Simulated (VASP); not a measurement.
# Al2InN3 (Imm2) in VASP: notebook

Runs on Al2InN3. Level: PBE. Tasks: single point.

Everything below comes from runs of VASP 6.6.1. Logs are shortened: lines on timing, memory, paths and dates and some standing lists are left out, and cuts for length are marked.

## (1) The cell of the first run

Symmetry: Imm2, No. 44, orthorhombic system. The conventional cell has a = 3.174 Å, b = 9.595 Å, c = 4.521 Å, α = 90.00°, β = 90.00°, γ = 90.00°. Al (site symmetry m) has 4 N at 1.86 to 1.89 Å within 2.5 Å. Within 2.5 Å of N (site symmetry m) lie 3 Al at 1.87 to 1.89 Å and 1 In at 2.14 Å. N (site symmetry mm2) has 2 Al at 1.86 Å and 2 In at 2.11 Å within 2.5 Å. In (site symmetry mm2) has 4 N at 2.11 to 2.14 Å within 2.8 Å.

## (2) Single point, PBE (11.47 Å³/atom)

INCAR

```
SYSTEM = Al2InN3
PREC = Accurate
ENCUT = 520
EDIFF = 1E-6
ISMEAR = 0
SIGMA = 0.01
LREAL = .False.
LASPH = .True.
NELM = 60
ALGO = Normal
ISIF = 2
LWAVE = .False.
LCHARG = .True.
GGA = PE
LELF = .True.
LVHAR = .True.
NBANDS = 26
```

KPOINTS

```
Automatic mesh
0
Gamma
  8 8 8
  0 0 0
```

POSCAR

```
Al2InN3
1.0
   -1.5868257293      4.7974272698      2.2603879753
    1.5868257293     -4.7974272698      2.2603879753
    1.5868257293      4.7974272698     -2.2603879753
Al N In
2 3 1
Direct
    0.6716146606      1.0011716692      0.6704429914
    0.3307286779      0.0011716692      0.3295570086
    0.4578117915      0.2745205120      0.1832912795
    0.0912292325      0.2745205120      0.8167087205
    0.6957414195      0.1957414195      0.5000000000
    0.0028742180      0.0028742180      0.0000000000
```

Potentials or basis: VASP PAW PBE potentials, release 64 (Al, N, In_d).

On the command line:

```
cat potpaw_PBE.64/Al/POTCAR potpaw_PBE.64/N/POTCAR potpaw_PBE.64/In_d/POTCAR > POTCAR
mpirun -np 1 vasp_std > vasp.out
```

OUTCAR:

```text
SYSTEM = Al2InN3
   PREC = Accurate
   ENCUT = 520
   EDIFF = 1E-6
   ISMEAR = 0
   LREAL = .False.
   LASPH = .True.
   NELM = 60
   ISIF = 2
   GGA = PE

 ion  position               nearest neighbor table
   1  0.672  0.001  0.670-   5 1.86   4 1.87   3 1.89   3 1.89   2 3.16   2 3.16   2 3.16   2 3.16
                             6 3.16   6 3.20   6 3.20   6 3.22   6 3.22   2 3.27
   2  0.331  0.001  0.330-   5 1.86   3 1.87   4 1.89   4 1.89   1 3.16   1 3.16   1 3.16   1 3.16
                             6 3.16   6 3.20   6 3.20   6 3.22   6 3.22   1 3.27
   3  0.458  0.275  0.183-   2 1.87   1 1.89   1 1.89   6 2.14
   4  0.091  0.275  0.817-   1 1.87   2 1.89   2 1.89   6 2.14
   5  0.696  0.196  0.500-   2 1.86   1 1.86   6 2.11   6 2.11
   6  0.003  0.003  0.000-   5 2.11   5 2.11   3 2.14   4 2.14   1 3.16   2 3.16   2 3.20   2 3.20
                             1 3.20   1 3.20   2 3.22   2 3.22   1 3.22   1 3.22

  LATTYP: Found a body centered orthorhombic cell.
 ALAT       =     3.1736514586
 B/A-ratio  =     1.4244714675
 C/A-ratio  =     3.0232855324

  Lattice vectors:

 A1 = (   1.5868257293,  -4.7974272698,  -2.2603879753)
 A2 = (  -1.5868257293,  -4.7974272698,   2.2603879753)
 A3 = (  -1.5868257293,   4.7974272698,  -2.2603879753)

Analysis of symmetry for initial positions (statically):
=====================================================================
 Subroutine PRICEL returns:
 Original cell was already a primitive cell.

 Routine SETGRP: Setting up the symmetry group for a
 body centered orthorhombic supercell.

 Subroutine GETGRP returns: Found  4 space group operations
 (whereof  4 operations were pure point group operations)
 out of a pool of  8 trial point group operations.

The static configuration has the point symmetry C_2v.

Analysis of symmetry for dynamics (positions and initial velocities):
=====================================================================
 Subroutine PRICEL returns:
 Original cell was already a primitive cell.

 Routine SETGRP: Setting up the symmetry group for a
 body centered orthorhombic supercell.

 Subroutine GETGRP returns: Found  4 space group operations
 (whereof  4 operations were pure point group operations)
 out of a pool of  8 trial point group operations.

The dynamic configuration has the point symmetry C_2v.

 Subroutine INISYM returns: Found  4 space group operations
 (whereof  4 operations are pure point group operations),
 and found     1 'primitive' translations

----------------------------------------------------------------------------------------

                                     Primitive cell

  volume of cell :      68.8305

  direct lattice vectors                    reciprocal lattice vectors
    -1.586825729  4.797427270  2.260387975     0.000000000  0.104222528  0.221200964
     1.586825729 -4.797427270  2.260387975     0.315094462  0.000000000  0.221200964
     1.586825729  4.797427270 -2.260387975     0.315094462  0.104222528  0.000000000

  length of vectors
     5.535582905  5.535582905  5.535582905     0.244524441  0.384986216  0.331883798

  position of ions in fractional coordinates (direct lattice)
     0.671614661  0.001171669  0.670442991
     0.330728678  0.001171669  0.329557009
     0.457811791  0.274520512  0.183291279
     0.091229232  0.274520512  0.816708721
     0.695741420  0.195741420  0.500000000
     0.002874218  0.002874218  0.000000000

  ion indices of the primitive-cell ions
   primitive index   ion index
                 1           1
                 2           2
                 3           3
                 4           4
                 5           5
                 6           6

----------------------------------------------------------------------------------------

 KPOINTS: Automatic mesh

Automatic generation of k-mesh.
 Grid dimensions read from file:
 generate k-points for:    8    8    8

 Generating k-lattice:

  Cartesian coordinates                     Fractional coordinates (reciprocal lattice)
     0.000000000  0.013027816  0.027650121     0.125000000  0.000000000 -0.000000000
     0.039386808  0.000000000  0.027650121     0.000000000  0.125000000 -0.000000000
     0.039386808  0.013027816  0.000000000     0.000000000  0.000000000  0.125000000

  Length of vectors
     0.030565555  0.048123277  0.041485475

  Shift w.r.t. Gamma in fractional coordinates (k-lattice)
     0.000000000  0.000000000  0.000000000

 Subroutine IBZKPT returns following result:
 ===========================================

 Found     95 irreducible k-points:

 Following reciprocal coordinates:
            Coordinates               Weight
  0.000000  0.000000  0.000000      1.000000
  0.125000 -0.000000  0.000000      4.000000
  0.250000 -0.000000  0.000000      4.000000
  0.375000 -0.000000  0.000000      4.000000
  0.500000 -0.000000  0.000000      2.000000
 -0.000000  0.125000  0.000000      4.000000
[... 16 lines left out ...]
  0.125000  0.375000  0.000000      8.000000
  0.250000  0.375000  0.000000      8.000000
 [... further k-points ...]
   k-points           NKPTS =     95   k-points in BZ     NKDIM =     95   number of bands    NBANDS=     26
   number of dos      NEDOS =    301   number of ions     NIONS =      6
   total plane-waves  NPLWV =  74088
   dimension x,y,z NGX =    42 NGY =   42 NGZ =   42
   dimension x,y,z NGXF=    84 NGYF=   84 NGZF=   84
   ions per type =               2   3   1
   NGX,Y,Z   is equivalent  to a cutoff of  12.61, 12.61, 12.61 a.u.
   NGXF,Y,Z  is equivalent  to a cutoff of  25.23, 25.23, 25.23 a.u.
 SYSTEM =  Al2InN3
   PREC   = accura    normal or accurate (medium, high low for compatibility)
   ISTART =      0    job   : 0-new  1-cont  2-samecut
   ICHARG =      2    charge: 1-file 2-atom 10-const
   ISPIN  =      1    spin polarized calculation?
   LNONCOLLINEAR =      F non collinear calculations
   LSORBIT =      F    spin-orbit coupling
   LASPH  =      T    aspherical Exc in radial PAW
   ENCUT  =  520.0 eV  38.22 Ry    6.18 a.u.  10.29 10.29 10.29*2*pi/ulx,y,z
   NELM   =     60;   NELMIN=  2; NELMDL= -5     # of ELM steps
   EDIFF  = 0.1E-05   stopping-criterion for ELM
   LREAL  =      F    real-space projection
   EDIFFG = 0.1E-04   stopping-criterion for IOM
   NSW    =      0    number of steps for IOM
   IBRION =     -1    ionic relax: 0-MD 1-quasi-New 2-CG
   NFREE  =      0    steps in history (QN), initial steepest desc. (CG)
   ISIF   =      2    stress and relaxation
   ISYM   =      2    0-nonsym 1-usesym 2-fastsym
   POTIM  = 0.5000    time-step for ionic-motion
   TEBEG  =    0.0;   TEEND  =   0.0 temperature during run
   PSTRESS=    0.0 pullay stress
   NELECT =      34.0000    total number of electrons
   NUPDOWN=      -1.0000    fix difference up-down
   EMIN   =  10.00;   EMAX   =-10.00  energy-range for DOS
   EFERMI =   0.00;   METHOD = LEGACY
   ISMEAR =     0;   SIGMA  =   0.01  broadening in eV -4-tet -1-fermi 0-gaus
   EFERMI_NEDOS =   21; number of points for ismear=-14 and -15
   IALGO  =     38    algorithm
   IMIX   =      4    mixing-type and parameters
     AMIX     =   0.40;   BMIX     =  1.00
     AMIX_MAG =   1.60;   BMIX_MAG =  1.00
  volume/ion in A,a.u.               =      11.47        77.42
  Fermi-wavevector in a.u.,A,eV,Ry     =   1.294119  2.445531 22.786281  1.674744
  Thomas-Fermi vector in A             =   2.425722
   LORBIT       =      0    0 simple, 1 ext, 2 COOP (PROOUT), +10 PAW based schemes
   GGA     = PE    functional components
   LHFCALC =     F    Hartree Fock is set to
   AEXX    =    0.0000 exact exchange contribution
   IVDW    =     0    specifies the selected vdW correction
   LEPSILON=     F    determine dielectric tensor
   LRPA    =     F    only Hartree local field effects (RPA)
 non-spin polarized calculation
 Gauss-broadening in eV      SIGMA  =   0.01
  energy-cutoff  :      520.00
  volume of cell :       68.83
 maximum number of plane-waves:      1878
 NGX is ok and might be reduce to    42
   NGX = 21   NGY = 21   NGZ = 21

 number of electron      34.0000000 magnetization

 Free energy of the ion-electron system (eV)
  ---------------------------------------------------
  ext. energy  EPLUGINS =         0.00000000
  ---------------------------------------------------
  free energy    TOTEN  =       -40.04420403 eV

  energy without entropy =      -40.04420403  energy(sigma->0) =      -40.04420403

 E-fermi :   7.1781     XC(G=0): -11.1395

 val. band max:        7.0544955004   @ k =   0.5000   0.5000   0.5000
 cond. band min:       9.0038691360   @ k =   0.0000   0.0000   0.0000
 fundamental gap:      1.9493736356
 Fermi energy:         7.1781234361

 k-point     1 :       0.0000    0.0000    0.0000
  band No.  band energies     occupation
      1      -8.3323      2.00000
      2      -7.3623      2.00000
      3      -7.0122      2.00000
      4      -6.1141      2.00000
      5      -6.0676      2.00000
      6      -5.9031      2.00000
[... 18 lines left out ...]
     25      18.5310      0.00000
     26      19.0491      0.00000

 k-point     2 :       0.1250   -0.0000    0.0000
  band No.  band energies     occupation
      1      -8.2656      2.00000
      2      -7.3392      2.00000
      3      -7.0403      2.00000
      4      -6.1081      2.00000
      5      -6.0697      2.00000
      6      -5.9026      2.00000
[... 18 lines left out ...]
     25      18.4973      0.00000
     26      18.8848      0.00000

 k-point     3 :       0.2500   -0.0000    0.0000
  band No.  band energies     occupation
      1      -8.0909      2.00000
      2      -7.3135      2.00000
      3      -7.0553      2.00000
      4      -6.0928      2.00000
      5      -6.0746      2.00000
      6      -5.9015      2.00000
[... 18 lines left out ...]
     25      18.2164      0.00000
     26      18.4946      0.00000

 k-point     4 :       0.3750   -0.0000    0.0000
  band No.  band energies     occupation
      1      -7.8844      2.00000
      2      -7.3910      2.00000
      3      -6.9066      2.00000
      4      -6.0796      2.00000
      5      -6.0785      2.00000
      6      -5.9003      2.00000
[... 18 lines left out ...]
     25      17.7075      0.00000
     26      18.0093      0.00000

 k-point     5 :       0.5000   -0.0000    0.0000
  band No.  band energies     occupation
      1      -7.7733      2.00000
      2      -7.4630      2.00000
      3      -6.7663      2.00000
      4      -6.0817      2.00000
      5      -6.0775      2.00000
      6      -5.8998      2.00000
[... 18 lines left out ...]
     25      17.4977      0.00000
     26      17.6507      0.00000

 k-point     6 :      -0.0000    0.1250    0.0000
  band No.  band energies     occupation
      1      -8.1662      2.00000
      2      -7.3096      2.00000
      3      -7.0207      2.00000
      4      -6.0967      2.00000
      5      -6.0593      2.00000
      6      -5.9408      2.00000
[... 427 lines left out ...]
 k-point    21 :      -0.1250    0.2500    0.0000
  band No.  band energies     occupation
      1      -7.8846      2.00000
      2      -7.2699      2.00000
      3      -6.9540      2.00000
      4      -6.0432      2.00000
      5      -6.0283      2.00000
      6      -5.9412      2.00000
[... 18 lines left out ...]
     25      17.9891      0.00000
     26      18.4897      0.00000

 k-point    22 :      -0.0000    0.3750    0.0000
  band No.  band energies     occupation
      1      -7.7145      2.00000
      2      -7.0265      2.00000
      3      -6.9581      2.00000
      4      -6.1098      2.00000
      5      -5.9039      2.00000
      6      -5.5249      2.00000
[... 18 lines left out ...]
     25      17.6721      0.00000
     26      18.4890      0.00000

 k-point    23 :       0.1250    0.3750    0.0000
  band No.  band energies     occupation
      1      -7.7095      2.00000
      2      -7.0816      2.00000
      3      -6.8711      2.00000
      4      -6.1089      2.00000
      5      -5.8895      2.00000
      6      -5.4361      2.00000
[... 18 lines left out ...]
     25      17.5230      0.00000
     26      18.1006      0.00000

 k-point    24 :       0.2500    0.3750    0.0000
  band No.  band energies     occupation
      1      -7.6847      2.00000
      2      -7.1176      2.00000
      3      -6.8263      2.00000
      4      -6.1110      2.00000
      5      -5.9031      2.00000
      6      -5.4003      2.00000
[... 18 lines left out ...]
     25      17.6468      0.00000
     26      17.9308      0.00000

 [... further k-points ...]

------------------------ aborting loop because EDIFF is reached ----------------------------------------

  FORCE on cell =-STRESS in cart. coord.  units (eV):
  Direction    XX          YY          ZZ          XY          YZ          ZX
  --------------------------------------------------------------------------------------
  -------------------------------------------------------------------------------------
  Total        4.9585793      5.0952501      5.0590534      0.0000000      0.0000000      0.0000000
  in kB      115.4216372    118.6029458    117.7603902      0.0000000      0.0000000      0.0000000
  external PRESSURE =     117.2616577 kB  Pullay stress =       0.0000000 kB

 VOLUME and BASIS-vectors are now :
 -----------------------------------------------------------------------------
  energy-cutoff  :      520.00
  volume of cell :       68.83
      direct lattice vectors                 reciprocal lattice vectors
    -1.586825729  4.797427270  2.260387975     0.000000000  0.104222528  0.221200964
     1.586825729 -4.797427270  2.260387975     0.315094462  0.000000000  0.221200964
     1.586825729  4.797427270 -2.260387975     0.315094462  0.104222528  0.000000000

 POSITION                                       TOTAL-FORCE (eV/Angst)
 -----------------------------------------------------------------------------------
      0.00000      6.43280      0.00530         0.000000      0.017965     -0.069436
     -0.00000      3.16205      0.00530        -0.000000     -0.017965     -0.069436
     -0.00000      1.75865      1.24105         0.000000      0.016047      0.060967
      1.58683      3.03877     -1.01934         0.000000     -0.016047      0.060967
      0.00000      4.79743      0.88490         0.000000     -0.000000     -0.140391
      0.00000      0.00000      0.01299        -0.000000      0.000000      0.157329
 -----------------------------------------------------------------------------------
    total drift:                               -0.000000     -0.000001     -0.000089

  FREE ENERGIE OF THE ION-ELECTRON SYSTEM (eV)
  ---------------------------------------------------
  free  energy   TOTEN  =       -40.0442040287 eV

  energy  without entropy=      -40.0442040287  energy(sigma->0) =      -40.04420403
```

Run time: 2.3 min. Hardware: 1 thread of Intel Xeon 6975P-C (Granite Rapids), shared host; peak memory 0.35 GiB.

What came out:

| Property | Result |
| --- | --- |
| Free energy | -40.0442 eV |
| Pressure | 11.7 GPa |
| Largest force | 0.157 eV/Å |
| Band gap on the k mesh | 1.95 eV (least direct gap 2.02 eV) |

Forces in eV/Å, atoms in the order of the input:
```
Al   0.000  0.018 -0.069
Al   0.000 -0.018 -0.069
N    0.000  0.016  0.061
N    0.000 -0.016  0.061
N    0.000  0.000 -0.140
In   0.000  0.000  0.157
```

Stress tensor (GPa, compression positive):
```
11.54  0.00  0.00
 0.00 11.86  0.00
 0.00  0.00 11.78
```

Caveat: the cell stands under pressure; spin-orbit coupling is left out, which moves the levels of the heavy elements. A k mesh can miss the band edges.

## (3) Single point, PBE (11.84 Å³/atom)

This run uses another cell than the first one, of 11.84 Å³/atom.

INCAR

```
PREC = Accurate ; ENCUT = 520
EDIFF = 1E-6 ; ISMEAR = 0
SIGMA = 0.01 ; LREAL = F
LASPH = T ; NELM = 100
ALGO = Normal ; ISIF = 2
LWAVE = F ; LCHARG = F
GGA = PE ; NBANDS = 26
```

KPOINTS

```
regular mesh
0
Gamma
  8 8 8
```

Changes to POSCAR since step 2:

```diff
@@ -2,5 +2,5 @@
 1.0
-   -1.5868257293      4.7974272698      2.2603879753
-    1.5868257293     -4.7974272698      2.2603879753
-    1.5868257293      4.7974272698     -2.2603879753
+   -1.6035303856      4.8479302155      2.2841832816
+    1.6035303856     -4.8479302155      2.2841832816
+    1.6035303856      4.8479302155     -2.2841832816
 Al N In
```

Potentials or basis: VASP PAW PBE potentials, release 64 (Al, N, In_d).

On the command line:

```
cat potpaw_PBE.64/Al/POTCAR potpaw_PBE.64/N/POTCAR potpaw_PBE.64/In_d/POTCAR > POTCAR
mpirun -np 1 vasp_std > vasp.out
```

It took 2.6 min on 1 thread of Intel Xeon 6975P-C (Granite Rapids), shared host; peak memory 0.35 GiB.

It converged, with:

- Free energy: -40.1615 eV
- Pressure: 5.4 GPa
- Largest force: 0.084 eV/Å
- Band gap on the k mesh: 1.79 eV (least direct gap 1.85 eV)

Forces on the atoms (eV/Å):
```
Al   0.000  0.006 -0.031
Al   0.000 -0.006 -0.031
N    0.000  0.017  0.035
N    0.000 -0.017  0.035
N    0.000  0.000 -0.084
In   0.000  0.000  0.076
```

Stress tensor (GPa, compression positive):
```
5.27 0.00 0.00
0.00 5.42 0.00
0.00 0.00 5.41
```

Levels at points of the mesh, in eV from the valence-band top:
```
           k point  band 13  band 14  band 15  band 16  band 17  band 18  band 19  band 20  band 21  band 22
(0.00, 0.00, 0.00)    -1.94    -1.35    -0.49    -0.38    -0.06     1.79     5.08     6.18     8.14     8.20
(0.50, 0.00, 0.00)    -1.59    -1.47    -1.43    -0.66    -0.25     4.05     5.18     6.14     7.54     8.55
(0.00, 0.50, 0.00)    -3.22    -2.21    -2.01    -0.83    -0.82     4.69     5.88     5.90     7.23     8.55
(0.50, 0.50, 0.00)    -2.72    -2.31    -2.29    -1.50    -1.50     2.87     5.24     5.27     6.83     8.80
(0.50, 0.50, 0.50)    -2.28    -1.97    -1.21    -0.89     0.00     3.02     4.44     5.12     7.80     8.77
```

Caveat: the cell stands under pressure; spin-orbit coupling is left out, which moves the levels of the heavy elements.

(Part 1 of 2 ends here.)
